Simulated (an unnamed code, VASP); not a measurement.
Al4Ni3Pd: VASP beside the unnamed code

```
Al Ni Pd
1.0
     4.14396    0.00000    0.00000
     0.00000    4.14396    0.00000
     0.00000    0.00000    5.94591
Al Ni Pd
4 3 1
Direct
  0.50000 0.00000 0.73919
  0.50000 0.00000 0.26081
  0.00000 0.50000 0.73919
  0.00000 0.50000 0.26081
  0.00000 0.00000 0.50000
  0.00000 0.00000 0.00000
  0.50000 0.50000 0.50000
  0.50000 0.50000 0.00000
```

Alike in both runs: task single point; functional PBE; k mesh 4 × 4 × 4; occupations gaussian, width 0.1 eV; no spin polarisation.

```csv
,VASP,unnamed code
version,VASP 6.6.1,unnamed code
potentials or method,"VASP PAW PBE potentials, release 64 (Al, Ni, Pd)","scalar-relativistic, plane waves, PAW"
plane-wave cutoff (eV),520,420
valence electrons in the cell,52,84
```

The unnamed code gave:

| Quantity | Value |
| --- | --- |
| gap on the k mesh at the Fermi level (eV) | none |
| pressure (GPa) | 0.0 |
| traceless stress, the component that is largest in VASP (GPa) | -0.37 |
| rms of the force components (eV/Å) | 0.035 |

Question: What did VASP give for the same quantities?

Answer: gap on the k mesh at the Fermi level (eV): none; pressure (GPa): 0.0; traceless stress, the component that is largest in VASP (GPa): -0.38; rms of the force components (eV/Å): 0.037.

Atom by atom the forces differ by 0.002 eV/Å (rms over components). A gap of «none» marks a metal or a gap that the smearing closes. The functional is the same, so the differences come from potentials, cutoffs and numerics. VASP's potentials hold 52 valence electrons a cell and the unnamed code's 84, so a difference there can come from the potentials and not from the codes.

The k mesh is coarse, so the values compare programs but aren't converged.

How long it took:

- unnamed code: 2 s of wall time on 4 threads of an Intel Xeon Platinum 8259CL (Skylake/Cascade Lake), started by `dft run input.yaml --threads 4 --pin off --max-ram 8192MiB --backend cpu --events-out ev --progress --plain --runs-dir out`.

Each time is that of a single run on a shared host, so it is rough. A time includes anything else that the run computed. The unnamed code was a development build.
